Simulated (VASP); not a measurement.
# CaYNO (P4/nmm) in VASP: single point with PBE

Aim: the single point of CaYNO with PBE.

Program: VASP 6.6.1. These are calculated values, not measurements. Logs are shortened: lines on timing, memory, paths and dates and some standing lists are left out, and cuts for length are marked.

### Step 1. The cell of the first run

Symmetry: P4/nmm, No. 129, tetragonal system. Conventional cell: a = 3.416 Å, b = 3.416 Å, c = 9.719 Å, α = 90.00°, β = 90.00°, γ = 90.00°. Ca (site symmetry 4mm) has 5 O at 2.42 Å and 1 N at 2.47 Å within 3.2 Å. O (site symmetry 4mm) has 5 Ca at 2.42 Å and 1 Y at 2.42 Å within 3.2 Å. Within 3.2 Å of Y (site symmetry 4mm) lie 5 N at 2.41 to 2.42 Å and 1 O at 2.42 Å. N (site symmetry 4mm) has 5 Y at 2.41 to 2.42 Å and 1 Ca at 2.47 Å within 3.2 Å.

### Step 2. Single point, PBE

INCAR

```
PREC     = Accurate       # precision mode
ENCUT    = 520            # plane-wave cutoff, eV
EDIFF    = 1E-6           # SCF threshold, eV
ISMEAR   = 0              # smearing method
SIGMA    = 0.03           # smearing width, eV
LREAL    = False          # projectors in reciprocal space
LASPH    = True           # aspherical terms in the spheres
NELM     = 120            # most SCF steps
ALGO     = Normal         # electronic algorithm
ISIF     = 2              # what is computed and relaxed
LWAVE    = False          # write WAVECAR
LCHARG   = True           # write CHGCAR
GGA      = PE             # functional
LELF     = True           # ELF
LVHAR    = True         
NBANDS   = 42             # bands
GGA_COMPAT= False
```

KPOINTS

```
Automatic mesh
0
Gamma
  8 8 4
```

POSCAR

```
CaYNO
1.0
    3.4158421137      0.0000000000      0.0000000000
    0.0000000000      3.4158421137      0.0000000000
    0.0000000000      0.0000000000      9.7189758010
Ca O Y N
2 2 2 2
Direct
    0.0000000000      0.0000000000      0.0009594653
    0.5000000000      0.5000000000      0.2475610766
    0.5000000000      0.5000000000     -0.0011995440
    0.0000000000      0.0000000000      0.2497200859
    0.0000000000      0.0000000000      0.4989946204
    0.5000000000      0.5000000000      0.7495259215
    0.5000000000      0.5000000000      0.5014122482
    0.0000000000      0.0000000000      0.7471082937
```

Potentials or basis: VASP PAW PBE potentials, release 64 (Ca_sv, O, Y_sv, N).

Command:

```bash
cat potpaw_PBE.64/Ca_sv/POTCAR potpaw_PBE.64/O/POTCAR potpaw_PBE.64/Y_sv/POTCAR potpaw_PBE.64/N/POTCAR > POTCAR
mpirun -np 1 vasp_std > vasp.out
```

OUTCAR:

```text
PREC = Accurate
   ENCUT = 520
   EDIFF = 1E-6
   ISMEAR = 0
   LREAL = False
   LASPH = True
   NELM = 120
   ISIF = 2
   GGA = PE

 ion  position               nearest neighbor table
   1  0.000  0.000  0.001-   3 2.42   3 2.42   3 2.42   3 2.42   4 2.42   8 2.47   6 3.44   6 3.44
                             6 3.44   6 3.44
   2  0.500  0.500  0.248-   4 2.42   4 2.42   4 2.42   4 2.42   3 2.42   7 2.47   5 3.44   5 3.44
                             5 3.44   5 3.44
   3  0.500  0.500  0.999-   1 2.42   1 2.42   1 2.42   1 2.42   2 2.42   6 2.42
   4  0.000  0.000  0.250-   2 2.42   2 2.42   2 2.42   2 2.42   1 2.42   5 2.42
   5  0.000  0.000  0.499-   8 2.41   7 2.42   7 2.42   7 2.42   7 2.42   4 2.42   6 3.43   6 3.43
                             6 3.43   6 3.43   2 3.44   2 3.44   2 3.44   2 3.44
   6  0.500  0.500  0.750-   7 2.41   8 2.42   8 2.42   8 2.42   8 2.42   3 2.42   5 3.43   5 3.43
                             5 3.43   5 3.43   1 3.44   1 3.44   1 3.44   1 3.44
   7  0.500  0.500  0.501-   6 2.41   5 2.42   5 2.42   5 2.42   5 2.42   2 2.47
   8  0.000  0.000  0.747-   5 2.41   6 2.42   6 2.42   6 2.42   6 2.42   1 2.47

  LATTYP: Found a simple tetragonal cell.
 ALAT       =     3.4158421137
 C/A-ratio  =     2.8452649383

  Lattice vectors:

 A1 = (   3.4158421137,   0.0000000000,   0.0000000000)
 A2 = (   0.0000000000,   3.4158421137,   0.0000000000)
 A3 = (   0.0000000000,   0.0000000000,   9.7189758010)

Analysis of symmetry for initial positions (statically):
=====================================================================
 Subroutine PRICEL returns:
 Original cell was already a primitive cell.

 Routine SETGRP: Setting up the symmetry group for a
 simple tetragonal supercell.

 Subroutine GETGRP returns: Found 16 space group operations
 (whereof  8 operations were pure point group operations)
 out of a pool of 16 trial point group operations.

The static configuration has the point symmetry C_4v.
 The point group associated with its full space group is D_4h.

Analysis of symmetry for dynamics (positions and initial velocities):
=====================================================================
 Subroutine PRICEL returns:
 Original cell was already a primitive cell.

 Routine SETGRP: Setting up the symmetry group for a
 simple tetragonal supercell.

 Subroutine GETGRP returns: Found 16 space group operations
 (whereof  8 operations were pure point group operations)
 out of a pool of 16 trial point group operations.

The dynamic configuration has the point symmetry C_4v.
 The point group associated with its full space group is D_4h.

 Subroutine INISYM returns: Found 16 space group operations
 (whereof  8 operations are pure point group operations),
 and found     1 'primitive' translations

----------------------------------------------------------------------------------------

                                     Primitive cell

  volume of cell :     113.4008

  direct lattice vectors                    reciprocal lattice vectors
     3.415842114  0.000000000  0.000000000     0.292753578  0.000000000  0.000000000
     0.000000000  3.415842114  0.000000000     0.000000000  0.292753578  0.000000000
     0.000000000  0.000000000  9.718975801     0.000000000  0.000000000  0.102891500

  length of vectors
     3.415842114  3.415842114  9.718975801     0.292753578  0.292753578  0.102891500

  position of ions in fractional coordinates (direct lattice)
     0.000000000  0.000000000  0.000959465
     0.500000000  0.500000000  0.247561077
     0.500000000  0.500000000  0.998800456
     0.000000000  0.000000000  0.249720086
     0.000000000  0.000000000  0.498994620
     0.500000000  0.500000000  0.749525922
     0.500000000  0.500000000  0.501412248
     0.000000000  0.000000000  0.747108294

  ion indices of the primitive-cell ions
   primitive index   ion index
                 1           1
                 2           2
                 3           3
                 4           4
                 5           5
                 6           6
                 7           7
                 8           8

----------------------------------------------------------------------------------------

 KPOINTS: Automatic mesh

Automatic generation of k-mesh.
 Grid dimensions read from file:
 generate k-points for:    8    8    4

 Generating k-lattice:

  Cartesian coordinates                     Fractional coordinates (reciprocal lattice)
     0.036594197  0.000000000  0.000000000     0.125000000  0.000000000  0.000000000
     0.000000000  0.036594197  0.000000000     0.000000000  0.125000000  0.000000000
     0.000000000  0.000000000  0.025722875     0.000000000  0.000000000  0.250000000

  Length of vectors
     0.036594197  0.036594197  0.025722875

  Shift w.r.t. Gamma in fractional coordinates (k-lattice)
     0.000000000  0.000000000  0.000000000

 Subroutine IBZKPT returns following result:
 ===========================================

 Found     45 irreducible k-points:

 Following reciprocal coordinates:
            Coordinates               Weight
  0.000000  0.000000  0.000000      1.000000
  0.125000  0.000000  0.000000      4.000000
  0.250000  0.000000  0.000000      4.000000
  0.375000  0.000000  0.000000      4.000000
  0.500000  0.000000  0.000000      2.000000
  0.125000  0.125000  0.000000      4.000000
[... 16 lines left out ...]
  0.375000  0.125000  0.250000     16.000000
  0.500000  0.125000  0.250000      8.000000
 [... further k-points ...]
   k-points           NKPTS =     45   k-points in BZ     NKDIM =     45   number of bands    NBANDS=     42
   number of dos      NEDOS =    301   number of ions     NIONS =      8
   total plane-waves  NPLWV =  56448
   dimension x,y,z NGX =    28 NGY =   28 NGZ =   72
   dimension x,y,z NGXF=    56 NGYF=   56 NGZF=  144
   ions per type =               2   2   2   2
   NGX,Y,Z   is equivalent  to a cutoff of  13.63, 13.63, 12.32 a.u.
   NGXF,Y,Z  is equivalent  to a cutoff of  27.25, 27.25, 24.63 a.u.
 SYSTEM =  unknown system
   PREC   = accura    normal or accurate (medium, high low for compatibility)
   ISTART =      0    job   : 0-new  1-cont  2-samecut
   ICHARG =      2    charge: 1-file 2-atom 10-const
   ISPIN  =      1    spin polarized calculation?
   LNONCOLLINEAR =      F non collinear calculations
   LSORBIT =      F    spin-orbit coupling
   LASPH  =      T    aspherical Exc in radial PAW
   ENCUT  =  520.0 eV  38.22 Ry    6.18 a.u.   6.35  6.35 18.07*2*pi/ulx,y,z
   NELM   =    120;   NELMIN=  2; NELMDL= -5     # of ELM steps
   EDIFF  = 0.1E-05   stopping-criterion for ELM
   LREAL  =      F    real-space projection
   EDIFFG = 0.1E-04   stopping-criterion for IOM
   NSW    =      0    number of steps for IOM
   IBRION =     -1    ionic relax: 0-MD 1-quasi-New 2-CG
   NFREE  =      0    steps in history (QN), initial steepest desc. (CG)
   ISIF   =      2    stress and relaxation
   ISYM   =      2    0-nonsym 1-usesym 2-fastsym
   POTIM  = 0.5000    time-step for ionic-motion
   TEBEG  =    0.0;   TEEND  =   0.0 temperature during run
   PSTRESS=    0.0 pullay stress
   NELECT =      64.0000    total number of electrons
   NUPDOWN=      -1.0000    fix difference up-down
   EMIN   =  10.00;   EMAX   =-10.00  energy-range for DOS
   EFERMI =   0.00;   METHOD = LEGACY
   ISMEAR =     0;   SIGMA  =   0.03  broadening in eV -4-tet -1-fermi 0-gaus
   EFERMI_NEDOS =   21; number of points for ismear=-14 and -15
   IALGO  =     38    algorithm
   IMIX   =      4    mixing-type and parameters
     AMIX     =   0.40;   BMIX     =  1.00
     AMIX_MAG =   1.60;   BMIX_MAG =  1.00
  volume/ion in A,a.u.               =      14.18        95.66
  Fermi-wavevector in a.u.,A,eV,Ry     =   1.352891  2.556593 24.902933  1.830314
  Thomas-Fermi vector in A             =   2.480192
   LORBIT       =      0    0 simple, 1 ext, 2 COOP (PROOUT), +10 PAW based schemes
   GGA     = PE    functional components
   LHFCALC =     F    Hartree Fock is set to
   AEXX    =    0.0000 exact exchange contribution
   IVDW    =     0    specifies the selected vdW correction
   LEPSILON=     F    determine dielectric tensor
   LRPA    =     F    only Hartree local field effects (RPA)
 non-spin polarized calculation
 Gauss-broadening in eV      SIGMA  =   0.03
  energy-cutoff  :      520.00
  volume of cell :      113.40
 maximum number of plane-waves:      3084
 NGX is ok and might be reduce to    28
   NGX = 13   NGY = 13   NGZ = 37

 number of electron      63.9999986 magnetization

 Free energy of the ion-electron system (eV)
  ---------------------------------------------------
  ext. energy  EPLUGINS =         0.00000000
  ---------------------------------------------------
  free energy    TOTEN  =       -61.87082477 eV

  energy without entropy =      -61.87082477  energy(sigma->0) =      -61.87082477

 E-fermi :   4.4095     XC(G=0): -10.8904

 val. band max:        4.1888296332   @ k =   0.0000   0.0000   0.0000
 cond. band min:       4.8006659339   @ k =   0.0000   0.0000   0.0000
 fundamental gap:      0.6118363007
 Fermi energy:         4.4095160326

 k-point     1 :       0.0000    0.0000    0.0000
  band No.  band energies     occupation
      1     -36.5787      2.00000
      2     -36.4924      2.00000
      3     -35.1950      2.00000
      4     -35.1287      2.00000
      5     -17.0785      2.00000
      6     -16.7363      2.00000
[... 34 lines left out ...]
     41       9.6462      0.00000
     42       9.7499      0.00000

 k-point     2 :       0.1250    0.0000    0.0000
  band No.  band energies     occupation
      1     -36.5686      2.00000
      2     -36.4887      2.00000
      3     -35.1877      2.00000
      4     -35.1264      2.00000
      5     -17.0762      2.00000
      6     -16.8251      2.00000
[... 34 lines left out ...]
     41      10.0276      0.00000
     42      10.2500      0.00000

 k-point     3 :       0.2500    0.0000    0.0000
  band No.  band energies     occupation
      1     -36.5425      2.00000
      2     -36.4811      2.00000
      3     -35.1690      2.00000
      4     -35.1220      2.00000
      5     -17.1270      2.00000
      6     -17.0408      2.00000
[... 34 lines left out ...]
     41      10.1545      0.00000
     42      10.5271      0.00000

 k-point     4 :       0.3750    0.0000    0.0000
  band No.  band energies     occupation
      1     -36.5115      2.00000
      2     -36.4782      2.00000
      3     -35.1467      2.00000
      4     -35.1212      2.00000
      5     -17.2640      2.00000
      6     -17.2490      2.00000
[... 844 lines left out ...]
     41       9.6422      0.00000
     42      10.0538      0.00000

 k-point    23 :       0.3750    0.1250    0.2500
  band No.  band energies     occupation
      1     -36.5038      2.00000
      2     -36.4729      2.00000
      3     -35.1413      2.00000
      4     -35.1177      2.00000
      5     -17.2102      2.00000
      6     -17.1764      2.00000
[... 34 lines left out ...]
     41      10.2067      0.00000
     42      10.4097      0.00000

 k-point    24 :       0.5000    0.1250    0.2500
  band No.  band energies     occupation
      1     -36.4814      2.00000
      2     -36.4814      2.00000
      3     -35.1247      2.00000
      4     -35.1247      2.00000
      5     -17.2621      2.00000
      6     -17.2621      2.00000
[... 34 lines left out ...]
     41      10.7804      0.00000
     42      10.7950      0.00000

 [... further k-points ...]

------------------------ aborting loop because EDIFF is reached ----------------------------------------

  FORCE on cell =-STRESS in cart. coord.  units (eV):
  Direction    XX          YY          ZZ          XY          YZ          ZX
  --------------------------------------------------------------------------------------
  -------------------------------------------------------------------------------------
  Total        2.5260428      2.5260428      1.7092209      0.0000000      0.0000000      0.0000000
  in kB       35.6890681     35.6890681     24.1486417      0.0000000      0.0000000      0.0000000
  external PRESSURE =      31.8422593 kB  Pullay stress =       0.0000000 kB

 VOLUME and BASIS-vectors are now :
 -----------------------------------------------------------------------------
  energy-cutoff  :      520.00
  volume of cell :      113.40
      direct lattice vectors                 reciprocal lattice vectors
     3.415842114  0.000000000  0.000000000     0.292753578  0.000000000  0.000000000
     0.000000000  3.415842114  0.000000000     0.000000000  0.292753578  0.000000000
     0.000000000  0.000000000  9.718975801     0.000000000  0.000000000  0.102891500

 POSITION                                       TOTAL-FORCE (eV/Angst)
 -----------------------------------------------------------------------------------
      0.00000      0.00000      0.00933        -0.000000     -0.000000     -0.001771
      1.70792      1.70792      2.40604         0.000000      0.000000      0.001771
      1.70792      1.70792      9.70732        -0.000000     -0.000000     -0.017623
      0.00000      0.00000      2.42702        -0.000000      0.000000      0.017623
      0.00000      0.00000      4.84972        -0.000000      0.000000      0.008207
      1.70792      1.70792      7.28462        -0.000000     -0.000000     -0.008207
      1.70792      1.70792      4.87321        -0.000000     -0.000000      0.018358
      0.00000      0.00000      7.26113        -0.000000      0.000000     -0.018358
 -----------------------------------------------------------------------------------
    total drift:                                0.000000      0.000000      0.000023

  FREE ENERGIE OF THE ION-ELECTRON SYSTEM (eV)
  ---------------------------------------------------
  free  energy   TOTEN  =       -61.8708247660 eV

  energy  without entropy=      -61.8708247660  energy(sigma->0) =      -61.87082477
```

Run time: 3.7 min. Hardware: 1 thread of Intel Xeon 8481C, shared host; peak memory 0.38 GiB.

Results:

| Item | Value |
| --- | --- |
| Free energy | -61.8708 eV |
| Pressure | 3.2 GPa |
| Largest force | 0.018 eV/Å |
| Band gap on the k mesh | 0.61 eV |

Forces on the atoms (eV/Å):
```
Ca   0.000  0.000 -0.002
Ca   0.000  0.000  0.002
O    0.000  0.000 -0.018
O    0.000  0.000  0.018
Y    0.000  0.000  0.008
Y    0.000  0.000 -0.008
N    0.000  0.000  0.018
N    0.000  0.000 -0.018
```

Levels at points of the mesh, in eV from the valence-band top:
```csv
k point,band 28,band 29,band 30,band 31,band 32,band 33,band 34,band 35,band 36,band 37
"(0.00, 0.00, 0.00)",-0.72,-0.26,-0.26,0.00,0.00,0.61,1.87,2.47,3.22,3.77
"(0.50, 0.00, 0.00)",-2.99,-2.05,-2.05,-1.70,-1.70,4.53,4.53,5.26,5.26,5.65
"(0.50, 0.50, 0.00)",-1.34,-0.88,-0.88,-0.61,-0.61,0.95,0.95,4.17,4.17,4.27
"(0.00, 0.00, 0.50)",-1.36,-0.25,-0.25,-0.03,-0.03,0.66,1.60,2.95,3.72,3.80
"(0.50, 0.00, 0.50)",-2.95,-2.06,-2.06,-1.79,-1.79,4.76,4.76,5.00,5.00,5.66
"(0.50, 0.50, 0.50)",-1.33,-1.13,-1.13,-0.76,-0.76,1.62,1.62,2.55,2.55,6.16
```

Caveat: the cell stands under pressure; semilocal functionals underestimate gaps, and a narrow one can read as zero. A k mesh can miss the band edges.
